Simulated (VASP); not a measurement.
# Mg13Zn11O24 (P1) in VASP: further runs

Aim: see how the results for Mg13Zn11O24 move with the level of theory and the settings. Levels: PBEsol, r2SCAN. Tasks: single point.

Everything below comes from runs of VASP 6.6.1. Logs are shortened: lines on timing, memory, paths and dates and some standing lists are left out, and cuts for length are marked.

## 1. The cell of the first run

The typed cell holds 96 atoms: a = 9.809 Å, b = 11.326 Å, c = 10.220 Å, α = 90.00°, β = 90.00°, γ = 90.00°.

## 2. Single point, PBEsol

The input, INCAR:

```
ALGO     = Normal         # electronic algorithm
EDIFF    = 1E-6           # SCF threshold, eV
ENCUT    = 700            # plane-wave cutoff, eV
GGA      = PS             # functional
GGA_COMPAT= False        
ISIF     = 2              # what is computed and relaxed
ISMEAR   = -1             # smearing method
ISYM     = -1           
KPAR     = 1            
LASPH    = True           # aspherical terms in the spheres
LCHARG   = False          # write CHGCAR
LREAL    = Auto         
LWAVE    = False          # write WAVECAR
NBANDS   = 356            # bands
NELM     = 120            # most SCF steps
PREC     = Accurate       # precision mode
SIGMA    = 0.05           # smearing width, eV
```

The input, KPOINTS:

```
explicit points
1
Reciprocal
  0.25000000   0.25000000   0.25000000 1
```

The input, POSCAR:

```
Mg13Zn11O24
1.0
    9.8085970000      0.0000000000      0.0000000000
    0.0000000000     11.3259920000      0.0000000000
    0.0000000000      0.0000000000     10.2203720000
Zn Mg O
22 26 48
Direct
    0.1681460000      0.0886160000      0.2499200000
    0.0000320000      0.3319150000      0.2497060000
    0.3327670000      0.3339370000      0.7457510000
    0.9999930000      0.8336680000      0.2469740000
    0.9999680000      0.8325570000      0.7476560000
    0.8382340000      0.0810310000      0.2442670000
    0.6642090000      0.3346350000      0.2466380000
    0.4991280000      0.5820950000      0.7477200000
    0.3312990000      0.8316000000      0.2456490000
    0.8347730000      0.5833830000      0.2488070000
    0.8304860000      0.5803760000      0.7414920000
    0.0026540000      0.1656740000      0.4962150000
    0.3305980000      0.1627900000      0.4971080000
    0.3321420000      0.1684470000      0.9984340000
    0.1638490000      0.4165440000      0.4975340000
    0.9997180000      0.6695180000      0.4976610000
    0.9984080000      0.6694280000      0.9968510000
    0.6707160000      0.1652220000      0.4960900000
    0.5029130000      0.4163410000      0.4924610000
    0.1695380000      0.9151060000      0.4992350000
    0.6717920000      0.6673740000      0.9954760000
    0.5008400000      0.9186400000      0.9957600000
    0.1663920000      0.0827490000      0.7448310000
    0.0001020000      0.3317350000      0.7499060000
    0.4997790000      0.0842580000      0.2485430000
    0.4982490000      0.0837690000      0.7479880000
    0.3300140000      0.3302960000      0.2489980000
    0.1643400000      0.5819580000      0.2453690000
    0.1717010000      0.5821100000      0.7474450000
    0.8335800000      0.0809430000      0.7460380000
    0.6658840000      0.3349790000      0.7486900000
    0.4993360000      0.5833880000      0.2477150000
    0.3327340000      0.8354330000      0.7514500000
    0.6691500000      0.8347580000      0.2450850000
    0.6672940000      0.8314410000      0.7483820000
    0.0016290000      0.1660260000      0.9962240000
    0.1681740000      0.4167390000      0.9980600000
    0.6642360000      0.1647530000      0.0001500000
    0.4995810000      0.4180760000      0.9969260000
    0.3328420000      0.6690260000      0.4989420000
    0.3361510000      0.6675780000      0.9963940000
    0.1658940000      0.9139550000      0.9984420000
    0.8346280000      0.4183880000      0.4981530000
    0.8364510000      0.4158050000      0.9971960000
    0.6641030000      0.6643420000      0.4960090000
    0.4975390000      0.9196100000      0.4979890000
    0.8378690000      0.9166110000      0.5002740000
    0.8344690000      0.9182090000      0.9953120000
    0.0028080000      0.1650650000      0.1946560000
    0.9965540000      0.1677720000      0.6888490000
    0.3319040000      0.1692710000      0.1935280000
    0.3294050000      0.1667430000      0.6896560000
    0.1667230000      0.4177200000      0.1918700000
    0.1643330000      0.4141760000      0.6922240000
    0.9980980000      0.6716460000      0.1925910000
    0.0000350000      0.6659930000      0.6935570000
    0.6656350000      0.1678990000      0.1923120000
    0.6676580000      0.1668810000      0.6879510000
    0.4981490000      0.4180470000      0.1894480000
    0.5015910000      0.4178520000      0.6888630000
    0.3297960000      0.6641610000      0.1866140000
    0.3359160000      0.6673080000      0.6907140000
    0.1702540000      0.9179430000      0.1918100000
    0.1686200000      0.9173410000      0.6873180000
    0.8363440000      0.4197330000      0.1932300000
    0.8325180000      0.4167280000      0.6928880000
    0.6687630000      0.6659050000      0.1932860000
    0.6667520000      0.6640770000      0.6901030000
    0.5020530000      0.9162140000      0.1914630000
    0.4993730000      0.9149960000      0.6925620000
    0.8340150000      0.9147770000      0.1925780000
    0.8319650000      0.9178650000      0.6852360000
    0.1639100000      0.0861330000      0.4410920000
    0.1660630000      0.0836730000      0.9415570000
    0.9983390000      0.3342870000      0.4399120000
    0.0000550000      0.3341440000      0.9360340000
    0.4968820000      0.0817470000      0.4430990000
    0.5014150000      0.0796770000      0.9394530000
    0.3315920000      0.3340610000      0.4400340000
    0.3325300000      0.3341600000      0.9417410000
    0.1630240000      0.5829270000      0.4424920000
    0.1686180000      0.5825930000      0.9400570000
    0.9976550000      0.8319600000      0.4408480000
    0.0012320000      0.8334920000      0.9433500000
    0.8324810000      0.0818830000      0.4356700000
    0.8338070000      0.0855110000      0.9391510000
    0.6724740000      0.3355300000      0.4422660000
    0.6682630000      0.3360330000      0.9416070000
    0.5007520000      0.5818580000      0.4415910000
    0.4998290000      0.5835670000      0.9387300000
    0.3318330000      0.8330590000      0.4425090000
    0.3332860000      0.8342490000      0.9419000000
    0.8269380000      0.5835150000      0.4409190000
    0.8344570000      0.5845770000      0.9359660000
    0.6638020000      0.8322730000      0.4402500000
    0.6686860000      0.8362150000      0.9430980000
```

Potentials or basis: VASP PAW PBE potentials, release 64 (Zn, Mg, O).

On the command line:

```console
> cat potpaw_PBE.64/Zn/POTCAR potpaw_PBE.64/Mg/POTCAR potpaw_PBE.64/O/POTCAR > POTCAR
> mpirun -np 4 vasp_std > vasp.out
```

OUTCAR:

```text
EDIFF = 1E-6
   ENCUT = 700
   GGA = PS
   ISIF = 2
   ISMEAR = -1
   ISYM = -1
   LASPH = True
   LREAL = Auto
   NELM = 120
   PREC = Accurate

 ion  position               nearest neighbor table
   1  0.168  0.089  0.250-  49 1.92  51 1.94  73 1.95  63 2.02  27 3.16  36 3.19  42 3.24  25 3.25

   2  0.000  0.332  0.250-  75 1.94  49 1.97  65 1.97  53 1.99  43 3.17  44 3.18  36 3.20  37 3.20
                            27 3.24  28 3.26
   3  0.333  0.334  0.746-  54 1.96  52 1.98  60 2.00  80 2.00  37 3.18  39 3.19  29 3.22  24 3.26
                            26 3.27  31 3.27  23 3.28
   4  1.000  0.834  0.247-  55 1.92  71 1.95  83 1.98  63 2.00  42 3.15  47 3.18  48 3.19  34 3.25
                            28 3.28
   5  1.000  0.833  0.748-  56 1.97  84 2.00  64 2.01  72 2.01  47 3.13  48 3.16  42 3.17  30 3.25
                            35 3.26  33 3.26  23 3.27  29 3.30
   6  0.838  0.081  0.244-  49 1.94  71 1.96  85 1.96  57 2.03  48 3.14  36 3.15  38 3.17  47 3.21
                            34 3.25  25 3.32
   7  0.664  0.335  0.247-  57 1.97  59 1.97  87 2.00  65 2.02  39 3.16  38 3.17  44 3.19  43 3.21
                            32 3.25  25 3.26  27 3.28
   8  0.499  0.582  0.748-  90 1.95  60 1.96  62 1.96  68 1.98  39 3.15  41 3.15  40 3.18  45 3.18
                            29 3.21  31 3.24  35 3.27  33 3.30
   9  0.331  0.832  0.246-  63 1.94  61 1.99  69 2.01  91 2.01  42 3.14  41 3.15  40 3.18  46 3.21
                            32 3.26  28 3.27  25 3.30  34 3.31
  10  0.835  0.583  0.249-  65 1.94  67 1.96  93 1.96  55 1.97  43 3.16  45 3.17  44 3.20  28 3.23
                            34 3.28  32 3.29
  11  0.830  0.580  0.741-  66 1.92  68 1.94  56 1.99  94 1.99  43 3.09  45 3.14  44 3.21  31 3.22
                            35 3.26  24 3.27  29 3.35
  12  0.003  0.166  0.496-  73 1.91  50 1.97  75 1.99  85 2.02  23 3.15  30 3.19  24 3.20  47 3.25
                            43 3.30
  13  0.331  0.163  0.497-  73 1.94  77 1.95  52 1.97  79 2.03  23 3.13  25 3.16  27 3.17  26 3.17
                            46 3.20
  14  0.332  0.168  0.998-  80 1.96  74 1.98  51 1.99  78 2.03  27 3.15  26 3.18  25 3.19  23 3.21
                            37 3.24  36 3.24  38 3.26  39 3.27  42 3.31
  15  0.164  0.417  0.498-  75 1.96  81 1.97  79 1.98  54 1.99  29 3.17  27 3.17  28 3.19  24 3.19
                            43 3.23  40 3.31
  16  1.000  0.670  0.498-  83 1.93  81 1.96  56 2.00  93 2.04  28 3.20  29 3.22  47 3.22  40 3.27
                            43 3.27  45 3.29
  17  0.998  0.669  0.997-  84 1.94  94 1.97  55 2.00  82 2.02  28 3.18  29 3.22  42 3.22  48 3.24
                            44 3.28  37 3.31  41 3.31
  18  0.671  0.165  0.496-  85 1.95  58 1.96  87 2.01  77 2.02  30 3.16  25 3.17  26 3.22  31 3.22
                            47 3.26  46 3.26  43 3.29
  19  0.503  0.416  0.492-  89 1.95  87 1.97  79 1.99  60 2.01  32 3.14  27 3.17  31 3.20  45 3.22
                            43 3.25  40 3.31
  20  0.170  0.915  0.499-  64 1.92  91 1.93  83 2.02  73 2.03  23 3.15  33 3.17  40 3.21  46 3.22
                            47 3.25
  21  0.672  0.667  0.995-  94 1.95  96 1.99  90 2.02  67 2.02  35 3.14  34 3.18  32 3.23  48 3.26
                            44 3.28  39 3.29  41 3.29
  22  0.501  0.919  0.996-  78 1.91  96 1.97  92 1.98  69 2.00  33 3.14  26 3.15  35 3.17  34 3.18
                            25 3.19  38 3.22  41 3.27  48 3.27  42 3.29
  23  0.166  0.083  0.745-  52 1.94  64 1.96  50 2.01  74 2.01  13 3.13  20 3.15  12 3.15  36 3.18
                            14 3.21  42 3.22  33 3.24  26 3.26  24 3.26  30 3.26   5 3.27   3 3.28
  24  0.000  0.332  0.750-  76 1.90  54 1.95  50 1.96  66 1.99  36 3.14  44 3.14  37 3.17  15 3.19
                            43 3.20  12 3.20  23 3.26   3 3.26  11 3.27  30 3.28  31 3.28  29 3.30
  25  0.500  0.084  0.249-  57 1.97  51 1.99  77 1.99  69 1.99  38 3.14  46 3.16  13 3.16  18 3.17
                            14 3.19  22 3.19  27 3.25   1 3.25   7 3.26  34 3.28   9 3.30   6 3.32
  26  0.498  0.084  0.748-  78 1.96  70 1.99  52 2.00  58 2.01  22 3.15  46 3.16  13 3.17  14 3.18
                            38 3.18  18 3.22  33 3.25  23 3.26   3 3.27  31 3.29  30 3.29  35 3.30
  27  0.330  0.330  0.249-  51 1.91  79 1.95  53 1.97  59 2.02  14 3.15   1 3.16  19 3.17  13 3.17
[... 342 lines left out ...]
   ISYM   =     -1    0-nonsym 1-usesym 2-fastsym
   POTIM  = 0.5000    time-step for ionic-motion
   TEBEG  =    0.0;   TEEND  =   0.0 temperature during run
   PSTRESS=    0.0 pullay stress
   NELECT =     604.0000    total number of electrons
   NUPDOWN=      -1.0000    fix difference up-down
   EMIN   =  10.00;   EMAX   =-10.00  energy-range for DOS
   EFERMI =   0.00;   METHOD = LEGACY
   ISMEAR =    -1;   SIGMA  =   0.05  broadening in eV -4-tet -1-fermi 0-gaus
   EFERMI_NEDOS =   21; number of points for ismear=-14 and -15
   IALGO  =     38    algorithm
   IMIX   =      4    mixing-type and parameters
     AMIX     =   0.40;   BMIX     =  1.00
     AMIX_MAG =   1.60;   BMIX_MAG =  1.00
  volume/ion in A,a.u.               =      11.83        79.81
  Fermi-wavevector in a.u.,A,eV,Ry     =   1.326490  2.506702 23.940468  1.759575
  Thomas-Fermi vector in A             =   2.455873
   LORBIT       =      0    0 simple, 1 ext, 2 COOP (PROOUT), +10 PAW based schemes
   GGA     = PS    functional components
   LHFCALC =     F    Hartree Fock is set to
   AEXX    =    0.0000 exact exchange contribution
   IVDW    =     0    specifies the selected vdW correction
   LEPSILON=     F    determine dielectric tensor
   LRPA    =     F    only Hartree local field effects (RPA)
 non-spin polarized calculation
  energy-cutoff  :      700.00
  volume of cell :     1135.40
 maximum number of plane-waves:     47751
 NGX is ok and might be reduce to    84
   NGX = 43   NGY = 49   NGZ = 45

 number of electron     604.0000051 magnetization

 Free energy of the ion-electron system (eV)
  ---------------------------------------------------
  ext. energy  EPLUGINS =         0.00000000
  ---------------------------------------------------
  free energy    TOTEN  =      -532.54043541 eV

  energy without entropy =     -532.54043541  energy(sigma->0) =     -532.54043541

 E-fermi :   2.3793     XC(G=0): -10.5351

 val. band max:        1.1174117227   @ k =   0.2500   0.2500   0.2500
 cond. band min:       3.8552393160   @ k =   0.2500   0.2500   0.2500
 fundamental gap:      2.7378275933
 Fermi energy:         2.3793382721

 k-point     1 :       0.2500    0.2500    0.2500
  band No.  band energies     occupation
      1     -16.1613      2.00000
      2     -15.9294      2.00000
      3     -15.8785      2.00000
      4     -15.7955      2.00000
      5     -15.7581      2.00000
      6     -15.7081      2.00000
[... 306 lines left out ...]
    313       6.7510      0.00000
    314       6.9798      0.00000
 [bands above 314 left out]

------------------------ aborting loop because EDIFF is reached ----------------------------------------

  FORCE on cell =-STRESS in cart. coord.  units (eV):
  Direction    XX          YY          ZZ          XY          YZ          ZX
  --------------------------------------------------------------------------------------
  -------------------------------------------------------------------------------------
  Total       -2.4219657      0.2129942     10.8986372     -2.5802825      0.7960932     -1.6067731
  in kB       -3.4176589      0.3005582     15.3791713     -3.6410613      1.1233748     -2.2673329
  external PRESSURE =       4.0873568 kB  Pullay stress =       0.0000000 kB

 VOLUME and BASIS-vectors are now :
 -----------------------------------------------------------------------------
  energy-cutoff  :      700.00
  volume of cell :     1135.40
      direct lattice vectors                 reciprocal lattice vectors
     9.808597000  0.000000000  0.000000000     0.101951380  0.000000000  0.000000000
     0.000000000 11.325992000  0.000000000     0.000000000  0.088292487  0.000000000
     0.000000000  0.000000000 10.220372000     0.000000000  0.000000000  0.097843797

 POSITION                                       TOTAL-FORCE (eV/Angst)
 -----------------------------------------------------------------------------------
      1.64928      1.00366      2.55428         0.079643     -0.732415     -0.200210
      0.00031      3.75927      2.55209         0.062106      0.189720     -0.186730
      3.26398      3.78217      7.62185         0.104324     -0.005414     -0.193822
      9.80853      9.44212      2.52417         0.296661      0.356929      0.189490
      9.80828      9.42953      7.64132        -0.096952     -0.016892     -0.146747
      8.22190      0.91776      2.49650        -0.429680      0.190400      0.090748
[... 88 lines left out ...]
      6.51097      9.42632      4.49952         0.187603      0.261284      0.190972
      6.55887      9.47096      9.63881         0.067149     -0.184439     -0.249677
 -----------------------------------------------------------------------------------
    total drift:                               -0.006035      0.029680      0.023272

  FREE ENERGIE OF THE ION-ELECTRON SYSTEM (eV)
  ---------------------------------------------------
  free  energy   TOTEN  =      -532.5404354072 eV

  energy  without entropy=     -532.5404354071  energy(sigma->0) =     -532.54043541
```

Wall time 10 min (4 MPI ranks of Intel Xeon 6975P-C (Granite Rapids), shared host); peak memory 0.68 GiB.

Results:

```yaml
Free_energy: -532.5404 eV
Pressure: 0.4 GPa
Largest_force: 1.257 eV/Å
Band_gap_on_the_k_mesh: 2.74 eV
```

Forces on the atoms (eV/Å):
```
Zn   0.080 -0.732 -0.200
Zn   0.062  0.190 -0.187
Zn   0.104 -0.005 -0.194
Zn   0.297  0.357  0.189
Zn  -0.097 -0.017 -0.147
Zn  -0.430  0.190  0.091
Zn   0.226  0.144  0.081
Zn   0.190  0.124 -0.245
Zn   0.337 -0.028  0.064
Zn  -0.056  0.270  0.053
Zn   0.226  0.299  0.219
Zn  -0.751  0.397  0.073
Zn   0.312  0.732  0.084
Zn   0.015 -0.306 -0.105
Zn   0.232 -0.051  0.086
Zn  -0.355 -0.487  0.052
Zn   0.144 -0.516 -0.047
Zn  -0.334  0.255 -0.103
Zn  -0.279 -0.170  0.231
Zn  -0.477  0.049 -0.646
Zn  -0.294 -0.097  0.221
Zn  -0.236 -0.577  0.334
Mg  -0.352  0.319  0.094
Mg  -0.186  0.179 -0.741
Mg  -0.134 -0.165  0.061
Mg   0.105  0.024 -0.554
Mg   0.210  0.737  0.023
Mg  -0.292  0.320  0.319
Mg  -0.440 -0.023 -0.171
Mg  -0.125  0.454 -0.184
Mg   0.072 -0.170 -0.235
Mg   0.159  0.054 -0.058
Mg   0.283 -0.363 -0.387
Mg  -0.234 -0.443  0.361
Mg  -0.140 -0.147 -0.201
Mg  -0.112  0.386  0.242
Mg  -0.520 -0.019 -0.100
Mg   0.346  0.512 -0.248
Mg   0.344 -0.138 -0.115
Mg  -0.013 -0.639 -0.147
Mg  -0.165  0.138 -0.193
Mg   0.430  0.486  0.233
Mg   0.152  0.129  0.051
Mg  -0.175  0.384  0.030
Mg   0.065  0.447  0.110
Mg   0.327 -0.636  0.069
Mg  -0.710 -0.138 -1.028
Mg   0.089  0.018  0.381
O   -0.236  0.322 -0.775
O    0.291 -0.351  0.385
O    0.469 -0.419 -0.310
O    0.367 -0.106  0.297
O   -0.004 -0.267 -0.272
O    0.152  0.304  0.079
O    0.288 -0.653 -0.295
O    0.262  0.052 -0.111
O    0.110 -0.229 -0.107
O   -0.196 -0.045  0.633
O   -0.248 -0.200  0.076
O   -0.253 -0.343  0.142
O    0.296  0.015  0.486
O   -0.351  0.319  0.156
O   -0.437  0.227 -0.046
O   -0.212 -0.050  0.811
O   -0.174 -0.506 -0.384
O    0.202 -0.509 -0.260
O   -0.357  0.149 -0.274
O   -0.193  0.450 -0.086
O   -0.206  0.192  0.117
O    0.055  0.262 -0.034
O    0.081  0.325 -0.617
O    0.110 -0.291  1.093
O    0.269 -0.723  0.109
O    0.078 -0.343 -0.330
O    0.032 -0.217  0.363
O    0.241 -0.275  0.887
O    0.274  0.408 -0.308
O   -0.224  0.879  0.108
O    0.123 -0.238  0.154
O    0.235 -0.036  0.040
O    0.402  0.214 -0.202
O    0.004  0.150  0.207
O    0.506  0.412  0.034
O   -0.181  0.369 -0.355
O    0.325 -0.063  0.455
O   -0.061 -0.236  0.128
O   -0.409 -0.417 -0.162
O   -0.222 -0.483  0.076
O   -0.558  0.336 -0.329
O    0.180  0.075  0.525
O    0.275  0.035 -0.176
O   -0.112 -0.068 -0.017
O    0.735 -0.011  0.250
O    0.120 -0.222  0.381
O    0.188  0.261  0.191
O    0.067 -0.184 -0.250
```

Caveat: the PAW data sets were made with another functional, which shifts forces and pressure a little; a shifted mesh leaves out Γ, where band edges can lie. A k mesh can miss the band edges.

(Continued in part 2 of 2.)
